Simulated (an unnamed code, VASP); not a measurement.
## Two plane-wave programs on YTl4P

```
Y Tl P
1.0
     6.31898    0.00000    0.00000
    -3.15949    5.47240    0.00000
     0.00000    0.00000    5.07808
Y Tl P
1 4 1
Direct
  0.00000 0.00000 0.00000
  0.66667 0.33333 0.00000
  0.00550 0.50275 0.50000
  0.49725 0.50275 0.50000
  0.49725 0.99450 0.50000
  0.33333 0.66667 0.00000
```

Change from the starting cell: species swapped into the PrFeNi4 type (P-6m2, No. 187).

Alike in both runs: functional PBE; k mesh 3 × 3 × 3; occupations gaussian, width 0.2 eV; no spin polarisation.

The unnamed code relaxed the structure, and its values are those at the end. VASP's run is a single point on that final structure, the one shown.

|  | VASP | unnamed code |
| --- | --- | --- |
| version | VASP 6.6.1 | unnamed code |
| potentials or method | VASP PAW PBE potentials, release 64 (Y_sv, Tl_d, P) | scalar-relativistic, plane waves, PAW |
| plane-wave cutoff (eV) | 500 | 420 |
| valence electrons in the cell | 68 | 68 |

|  | VASP | unnamed code | unnamed code less VASP |
| --- | --- | --- | --- |
| gap on the k mesh at the Fermi level (eV) | none | none | - |
| pressure (GPa) | 0.0 | 0.0 | +0.04 |

A gap of «none» marks a metal or a gap that the smearing closes. The functional is the same, so the differences come from potentials, cutoffs and numerics.

The k mesh is coarse, so the values compare programs but aren't converged. Spin-orbit coupling is off throughout.

How long it took:

- unnamed code: 31 s of wall time on 1 thread of an Intel Xeon at 2.7 GHz, started by `dft run input.yaml --threads 1 --pin off --max-ram 2560MiB --backend cpu --events-out ev --progress --plain --runs-dir out`.

Each run was timed once on a shared host, so it is rough. The unnamed code's time covers its whole relaxation, of 4 steps. The unnamed code was a development build. These times show the scale of the cost.
